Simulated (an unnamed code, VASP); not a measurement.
# ZrV3 in VASP and in the unnamed code

The input INCAR:

```
SYSTEM = ZrV3
  PREC = Accurate
  ENCUT = 600
  EDIFF = 1E-7
  ISMEAR = 0
  SIGMA = 0.1
  LREAL = .False.
  LASPH = .True.
  NELM = 80
  ALGO = Fast
  ISIF = 3
  LWAVE = .False.
  LCHARG = .False.
  GGA = PE
  IBRION = 2
  NSW = 100
  EDIFFG = -0.01
```

The input KPOINTS:

```
Automatic mesh
0
Gamma
  12 12 12
  0 0 0
```

POSCAR

```
ZrV3
1.0
    4.0139748743      0.0000000000      0.0000000000
    0.0000000000      4.0139748743      0.0000000000
    0.0000000000      0.0000000000      4.0139748743
Zr V
1 3
Direct
    0.0000000000      0.0000000000      0.0000000000
    0.0000000000      0.5000000000      0.5000000000
    0.5000000000      0.0000000000      0.5000000000
    0.5000000000      0.5000000000      0.0000000000
```

Input for the unnamed code:

```yaml
crystal:
  lattice:
    - [4.0139748743, 0.0, 0.0]
    - [0.0, 4.0139748743, 0.0]
    - [0.0, 0.0, 4.0139748743]
  atoms:
    - { symbol: Zr, position: [0.0, 0.0, 0.0] }
    - { symbol: V, position: [0.0, 0.5, 0.5] }
    - { symbol: V, position: [0.5, 0.0, 0.5] }
    - { symbol: V, position: [0.5, 0.5, 0.0] }
basis:
  ecutwfc: 420
kpoints:
  mp_grid: { grid: [12, 12, 12] }
hamiltonian:
  xc: pbe
scf:
  occupations: { method: gaussian, width: 0.1 }
output:
  forces: true
  stress: true
  eigenvalues: true
relax:
  adjacent_minimum: "off"
  f_tol: 0.01
  max_steps: 80
  cell: { stress_tol: 0.05 }
```

Alike in both runs: task relaxation of cell and atoms; functional PBE; k mesh 12 × 12 × 12; occupations gaussian, width 0.1 eV; no spin polarisation.

|  | VASP | unnamed code |
| --- | --- | --- |
| version | VASP 6.6.1 | unnamed code |
| potentials or method | VASP PAW PBE potentials, release 64 (Zr_sv, V_sv) | scalar-relativistic, plane waves, PAW |
| plane-wave cutoff (eV) | 600 | 420 |
| valence electrons in the cell | 51 | 51 |

|  | VASP | unnamed code | unnamed code less VASP |
| --- | --- | --- | --- |
| gap on the k mesh at the Fermi level, each at its own relaxed structure (eV) | none | none | - |
| relaxed volume (Å³/atom) | 16.18 | 16.17 | -0.013 |
| relaxed length of the cell vector where the two differ most in proportion (Å) | 4.015 | 4.014 | -0.0011 |

A gap of «none» marks a metal or a gap that the smearing closes.

Cost of the runs:

|  | VASP | unnamed code |
| --- | --- | --- |
| wall time | not given | 21 s |
| run on | 1 core | 1 thread |
| processor | Intel Xeon 6975P-C (Granite Rapids) | Arm Neoverse V1 |
| launch command | `mpirun -np 1 vasp_std > vasp.out` | `dft run input.yaml --threads 1 --pin off --max-ram 2560MiB --backend cpu --events-out ev --progress --plain --runs-dir out` |

Each time is that of a single run on a shared host, so it is rough. The unnamed code's time covers its whole relaxation, of 2 steps. The unnamed code was a development build.
